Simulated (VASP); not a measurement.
# AlSe2 (Fd-3m) in VASP: further runs

The runs below take AlSe2 through single point, with PBE, PBEsol.

Program: VASP 6.6.1. These are calculated values, not measurements. Logs are shortened: lines on timing, memory, paths and dates and some standing lists are left out, and cuts for length are marked.

### Step 1. The cell of the first run

Symmetry: Fd-3m, No. 227, cubic system. Conventional cell: a = 8.212 Å, b = 8.212 Å, c = 8.212 Å, α = 90.00°, β = 90.00°, γ = 90.00°. Within 3.8 Å of Se (site symmetry -3m) lie 6 Se at 2.90 Å and 6 Al at 3.40 Å. Al (site symmetry -43m) has 12 Se at 3.40 Å and 4 Al at 3.56 Å within 4.5 Å.

### Step 2. Single point, PBE

INCAR

```
ALGO     = Normal         # electronic algorithm
EDIFF    = 1E-6           # SCF threshold, eV
ENCUT    = 500            # plane-wave cutoff, eV
GGA      = PE             # functional
GGA_COMPAT= F            
ISIF     = 2              # what is computed and relaxed
ISMEAR   = 0              # smearing method
LASPH    = T              # aspherical terms in the spheres
LCHARG   = F              # write CHGCAR
LREAL    = F              # projectors in reciprocal space
LWAVE    = F              # write WAVECAR
NBANDS   = 24             # bands
NELM     = 120            # most SCF steps
PREC     = Accurate       # precision mode
SIGMA    = 0.124          # smearing width, eV
```

KPOINTS

```
k-points
0
Gamma
  4 4 4
```

POSCAR

```
AlSe2
1.0
    0.0000000000      4.1058460000      4.1058460000
    4.1058460000      0.0000000000      4.1058460000
    4.1058460000      4.1058460000      0.0000000000
Se Al
4 2
Direct
    0.6250000000      0.6250000000      0.6250000000
    0.1250000000      0.6250000000      0.6250000000
    0.6250000000      0.6250000000      0.1250000000
    0.6250000000      0.1250000000      0.6250000000
    0.0000000000      0.0000000000      0.0000000000
    0.2500000000      0.2500000000      0.2500000000
```

Potentials or basis: VASP PAW PBE potentials, release 64 (Se, Al).

Run with:

```
> cat potpaw_PBE.64/Se/POTCAR potpaw_PBE.64/Al/POTCAR > POTCAR
> mpirun -np 1 vasp_std > vasp.out
```

OUTCAR:

```text
EDIFF = 1E-6
   ENCUT = 500
   GGA = PE
   ISIF = 2
   ISMEAR = 0
   LASPH = T
   LREAL = F
   NELM = 120
   PREC = Accurate

 ion  position               nearest neighbor table
   1  0.625  0.625  0.625-
   2  0.125  0.625  0.625-
   3  0.625  0.625  0.125-
   4  0.625  0.125  0.625-
   5  0.000  0.000  0.000-
   6  0.250  0.250  0.250-

  LATTYP: Found a face centered cubic cell.
 ALAT       =     8.2116920000

  Lattice vectors:

 A1 = (   0.0000000000,   4.1058460000,   4.1058460000)
 A2 = (   4.1058460000,   0.0000000000,   4.1058460000)
 A3 = (   4.1058460000,   4.1058460000,   0.0000000000)

Analysis of symmetry for initial positions (statically):
=====================================================================
 Subroutine PRICEL returns:
 Original cell was already a primitive cell.

 Routine SETGRP: Setting up the symmetry group for a
 face centered cubic supercell.

 Subroutine GETGRP returns: Found 48 space group operations
 (whereof 24 operations were pure point group operations)
 out of a pool of 48 trial point group operations.

The static configuration has the point symmetry T_d .
 The point group associated with its full space group is O_h .

Analysis of symmetry for dynamics (positions and initial velocities):
=====================================================================
 Subroutine PRICEL returns:
 Original cell was already a primitive cell.

 Routine SETGRP: Setting up the symmetry group for a
 face centered cubic supercell.

 Subroutine GETGRP returns: Found 48 space group operations
 (whereof 24 operations were pure point group operations)
 out of a pool of 48 trial point group operations.

The dynamic configuration has the point symmetry T_d .
 The point group associated with its full space group is O_h .

 Subroutine INISYM returns: Found 48 space group operations
 (whereof 24 operations are pure point group operations),
 and found     1 'primitive' translations

----------------------------------------------------------------------------------------

                                     Primitive cell

  volume of cell :     138.4325

  direct lattice vectors                    reciprocal lattice vectors
     0.000000000  4.105846000  4.105846000    -0.121777583  0.121777583  0.121777583
     4.105846000  0.000000000  4.105846000     0.121777583 -0.121777583  0.121777583
     4.105846000  4.105846000  0.000000000     0.121777583  0.121777583 -0.121777583

  length of vectors
     5.806543098  5.806543098  5.806543098     0.210924960  0.210924960  0.210924960

  position of ions in fractional coordinates (direct lattice)
     0.625000000  0.625000000  0.625000000
     0.125000000  0.625000000  0.625000000
     0.625000000  0.625000000  0.125000000
     0.625000000  0.125000000  0.625000000
     0.000000000  0.000000000  0.000000000
     0.250000000  0.250000000  0.250000000

  ion indices of the primitive-cell ions
   primitive index   ion index
                 1           1
                 2           2
                 3           3
                 4           4
                 5           5
                 6           6

----------------------------------------------------------------------------------------

 KPOINTS: k-points

Automatic generation of k-mesh.
 Grid dimensions read from file:
 generate k-points for:    4    4    4

 Generating k-lattice:

  Cartesian coordinates                     Fractional coordinates (reciprocal lattice)
    -0.030444396  0.030444396  0.030444396     0.250000000  0.000000000  0.000000000
     0.030444396 -0.030444396  0.030444396     0.000000000  0.250000000  0.000000000
     0.030444396  0.030444396 -0.030444396     0.000000000  0.000000000  0.250000000

  Length of vectors
     0.052731240  0.052731240  0.052731240

  Shift w.r.t. Gamma in fractional coordinates (k-lattice)
     0.000000000  0.000000000  0.000000000

 Subroutine IBZKPT returns following result:
 ===========================================

 Found      8 irreducible k-points:

 Following reciprocal coordinates:
            Coordinates               Weight
  0.000000  0.000000  0.000000      1.000000
  0.250000  0.000000  0.000000      8.000000
  0.500000  0.000000  0.000000      4.000000
  0.250000  0.250000  0.000000      6.000000
  0.500000  0.250000  0.000000     24.000000
 -0.250000  0.250000  0.000000     12.000000
  0.500000  0.500000  0.000000      3.000000
 -0.250000  0.500000  0.250000      6.000000
   k-points           NKPTS =      8   k-points in BZ     NKDIM =      8   number of bands    NBANDS=     24
   number of dos      NEDOS =    301   number of ions     NIONS =      6
   total plane-waves  NPLWV =  74088
   dimension x,y,z NGX =    42 NGY =   42 NGZ =   42
   dimension x,y,z NGXF=    84 NGYF=   84 NGZF=   84
   ions per type =               4   2
   NGX,Y,Z   is equivalent  to a cutoff of  12.02, 12.02, 12.02 a.u.
   NGXF,Y,Z  is equivalent  to a cutoff of  24.05, 24.05, 24.05 a.u.
 SYSTEM =  unknown system
   PREC   = accura    normal or accurate (medium, high low for compatibility)
   ISTART =      0    job   : 0-new  1-cont  2-samecut
   ICHARG =      2    charge: 1-file 2-atom 10-const
   ISPIN  =      1    spin polarized calculation?
   LNONCOLLINEAR =      F non collinear calculations
   LSORBIT =      F    spin-orbit coupling
   LASPH  =      T    aspherical Exc in radial PAW
   ENCUT  =  500.0 eV  36.75 Ry    6.06 a.u.  10.59 10.59 10.59*2*pi/ulx,y,z
   NELM   =    120;   NELMIN=  2; NELMDL= -5     # of ELM steps
   EDIFF  = 0.1E-05   stopping-criterion for ELM
   LREAL  =      F    real-space projection
   EDIFFG = 0.1E-04   stopping-criterion for IOM
   NSW    =      0    number of steps for IOM
   IBRION =     -1    ionic relax: 0-MD 1-quasi-New 2-CG
   NFREE  =      0    steps in history (QN), initial steepest desc. (CG)
   ISIF   =      2    stress and relaxation
   ISYM   =      2    0-nonsym 1-usesym 2-fastsym
   POTIM  = 0.5000    time-step for ionic-motion
   TEBEG  =    0.0;   TEEND  =   0.0 temperature during run
   PSTRESS=    0.0 pullay stress
   NELECT =      30.0000    total number of electrons
   NUPDOWN=      -1.0000    fix difference up-down
   EMIN   =  10.00;   EMAX   =-10.00  energy-range for DOS
   EFERMI =   0.00;   METHOD = LEGACY
   ISMEAR =     0;   SIGMA  =   0.12  broadening in eV -4-tet -1-fermi 0-gaus
   EFERMI_NEDOS =   21; number of points for ismear=-14 and -15
   IALGO  =     38    algorithm
   IMIX   =      4    mixing-type and parameters
     AMIX     =   0.40;   BMIX     =  1.00
     AMIX_MAG =   1.60;   BMIX_MAG =  1.00
  volume/ion in A,a.u.               =      23.07       155.70
  Fermi-wavevector in a.u.,A,eV,Ry     =   0.983337  1.858238 13.156189  0.966953
  Thomas-Fermi vector in A             =   2.114488
   LORBIT       =      0    0 simple, 1 ext, 2 COOP (PROOUT), +10 PAW based schemes
   GGA     = PE    functional components
   LHFCALC =     F    Hartree Fock is set to
   AEXX    =    0.0000 exact exchange contribution
   IVDW    =     0    specifies the selected vdW correction
   LEPSILON=     F    determine dielectric tensor
   LRPA    =     F    only Hartree local field effects (RPA)
 non-spin polarized calculation
 Gauss-broadening in eV      SIGMA  =   0.12
  energy-cutoff  :      500.00
  volume of cell :      138.43
 maximum number of plane-waves:      3527
   NGX = 21   NGY = 21   NGZ = 21

 number of electron      30.0000001 magnetization

 Free energy of the ion-electron system (eV)
  ---------------------------------------------------
  ext. energy  EPLUGINS =         0.00000000
  ---------------------------------------------------
  free energy    TOTEN  =       -18.03002569 eV

  energy without entropy =      -17.96464105  energy(sigma->0) =      -17.99733337

 E-fermi :   4.7837     XC(G=0):  -9.6065

 val. band max:        4.7636898838   @ k =   0.2500   0.2500   0.0000
 cond. band min:       4.7964893194   @ k =  -0.2500   0.2500   0.0000
 fundamental gap:      0.0327994357
 Fermi energy:         4.7837406655

 k-point     1 :       0.0000    0.0000    0.0000
  band No.  band energies     occupation
      1     -10.7732      2.00000
      2      -7.3419      2.00000
      3      -7.3419      2.00000
      4      -7.3419      2.00000
      5      -2.7426      2.00000
      6      -0.5101      2.00000
[... 16 lines left out ...]
     23      10.7111      0.00000
     24      10.7111      0.00000

 k-point     2 :       0.2500    0.0000    0.0000
  band No.  band energies     occupation
      1     -10.5296      2.00000
      2      -8.0244      2.00000
      3      -7.3810      2.00000
      4      -7.3810      2.00000
      5      -2.0673      2.00000
      6      -0.9780      2.00000
[... 16 lines left out ...]
     23      10.1153      0.00000
     24      10.1153      0.00000

 k-point     3 :       0.5000    0.0000    0.0000
  band No.  band energies     occupation
      1     -10.1471      2.00000
      2      -8.7485      2.00000
      3      -7.4188      2.00000
      4      -7.4188      2.00000
      5      -2.0512      2.00000
      6      -0.1085      2.00000
[... 16 lines left out ...]
     23       9.0885      0.00000
     24       9.2367      0.00000

 k-point     4 :       0.2500    0.2500    0.0000
  band No.  band energies     occupation
      1     -10.4341      2.00000
      2      -8.1734      2.00000
      3      -7.4348      2.00000
      4      -7.4348      2.00000
      5      -1.6347      2.00000
      6      -1.4164      2.00000
[... 16 lines left out ...]
     23       9.6651      0.00000
     24       9.6651      0.00000

 k-point     5 :       0.5000    0.2500    0.0000
  band No.  band energies     occupation
      1      -9.9734      2.00000
      2      -8.9283      2.00000
      3      -7.5254      2.00000
      4      -7.4717      2.00000
      5      -1.5054      2.00000
      6      -0.6962      2.00000
[... 16 lines left out ...]
     23       8.9011      0.00000
     24       9.0887      0.00000

 k-point     6 :      -0.2500    0.2500    0.0000
  band No.  band energies     occupation
      1     -10.1669      2.00000
      2      -8.6561      2.00000
      3      -7.5233      2.00000
      4      -7.4195      2.00000
      5      -1.2780      2.00000
      6      -1.1938      2.00000
[... 16 lines left out ...]
     23       9.1327      0.00000
     24       9.5410      0.00000

 k-point     7 :       0.5000    0.5000    0.0000
  band No.  band energies     occupation
      1      -9.4852      2.00000
      2      -9.4852      2.00000
      3      -7.5225      2.00000
      4      -7.5225      2.00000
      5      -1.4569      2.00000
      6      -1.4569      2.00000
[... 16 lines left out ...]
     23       8.0148      0.00000
     24       8.0148      0.00000

 k-point     8 :      -0.2500    0.5000    0.2500
  band No.  band energies     occupation
      1      -9.4797      2.00000
      2      -9.4797      2.00000
      3      -7.5420      2.00000
      4      -7.5420      2.00000
      5      -0.9027      2.00000
      6      -0.9027      2.00000
[... 16 lines left out ...]
     23       9.0076      0.00000
     24       9.0076      0.00000

------------------------ aborting loop because EDIFF is reached ----------------------------------------

  FORCE on cell =-STRESS in cart. coord.  units (eV):
  Direction    XX          YY          ZZ          XY          YZ          ZX
  --------------------------------------------------------------------------------------
  -------------------------------------------------------------------------------------
  Total        1.3817115      1.3817115      1.3817115      0.0000000     -0.0000000      0.0000000
  in kB       15.9915288     15.9915288     15.9915288      0.0000000     -0.0000000      0.0000000
  external PRESSURE =      15.9915288 kB  Pullay stress =       0.0000000 kB

 VOLUME and BASIS-vectors are now :
 -----------------------------------------------------------------------------
  energy-cutoff  :      500.00
  volume of cell :      138.43
      direct lattice vectors                 reciprocal lattice vectors
     0.000000000  4.105846000  4.105846000    -0.121777583  0.121777583  0.121777583
     4.105846000  0.000000000  4.105846000     0.121777583 -0.121777583  0.121777583
     4.105846000  4.105846000  0.000000000     0.121777583  0.121777583 -0.121777583

 POSITION                                       TOTAL-FORCE (eV/Angst)
 -----------------------------------------------------------------------------------
      5.13231      5.13231      5.13231        -0.000000      0.000000      0.000000
      5.13231      3.07938      3.07938        -0.000000      0.000000      0.000000
      3.07938      3.07938      5.13231        -0.000000      0.000000      0.000000
      3.07938      5.13231      3.07938        -0.000000      0.000000      0.000000
      0.00000      0.00000      0.00000        -0.000000     -0.000000     -0.000000
      2.05292      2.05292      2.05292         0.000000      0.000000      0.000000
 -----------------------------------------------------------------------------------
    total drift:                                0.000000      0.000000      0.000000

  FREE ENERGIE OF THE ION-ELECTRON SYSTEM (eV)
  ---------------------------------------------------
  free  energy   TOTEN  =       -18.0300256858 eV

  energy  without entropy=      -17.9646410473  energy(sigma->0) =      -17.99733337
```

It took 30 s on 1 thread of Intel Xeon (Emerald Rapids), shared host; peak memory 0.25 GiB.

Results:

| Quantity | Value |
| --- | --- |
| Free energy | -18.0300 eV |
| Pressure | 1.6 GPa |
| Band gap on the k mesh | zero (bands 15 and 16 overlap by 0.64 eV) |

### Step 3. Single point, PBEsol

INCAR

```
SYSTEM = AlSe2
PREC = Accurate ; ENCUT = 500
EDIFF = 1E-6 ; ISMEAR = 0
SIGMA = 0.124 ; LREAL = .False.
LASPH = .True. ; NELM = 120
ALGO = Normal ; ISIF = 2
LWAVE = .False. ; LCHARG = .False.
GGA = PS ; NBANDS = 24
GGA_COMPAT = .False.
```

KPOINTS

```
regular mesh
0
Gamma
  4 4 4
  0 0 0
```

POSCAR is that of step 2.

Potentials or basis: VASP PAW PBE potentials, release 64 (Se, Al).

Run with:

```
> cat potpaw_PBE.64/Se/POTCAR potpaw_PBE.64/Al/POTCAR > POTCAR
> mpirun -np 1 vasp_std > vasp.out
```

Run time: 34 s. Hardware: 1 thread of Intel Xeon (Emerald Rapids), shared host; peak memory 0.25 GiB.

Results (log left out):

| Property | Result |
| --- | --- |
| Free energy | -20.3539 eV |
| Pressure | -1.2 GPa |
| Band gap on the k mesh | zero (bands 15 and 16 overlap by 0.59 eV) |

Levels at points of the mesh, in eV from the Fermi level:
```
           k point  band 12  band 13  band 14  band 15  band 16  band 17  band 18  band 19
(0.00, 0.00, 0.00)    -1.52    -0.10    -0.10    -0.10     1.21     1.21     1.21     1.95
(0.50, 0.00, 0.00)    -2.36    -2.18    -2.18    -0.50     1.27     1.44     1.84     1.84
(0.50, 0.50, 0.00)    -2.17    -1.93    -1.93    -0.55    -0.55     1.95     1.95     2.30
```

Caveat: the PAW data sets were made with another functional, which shifts forces and pressure a little.

The gap in the log of VASP goes by the Fermi energy; the results here count the filled bands.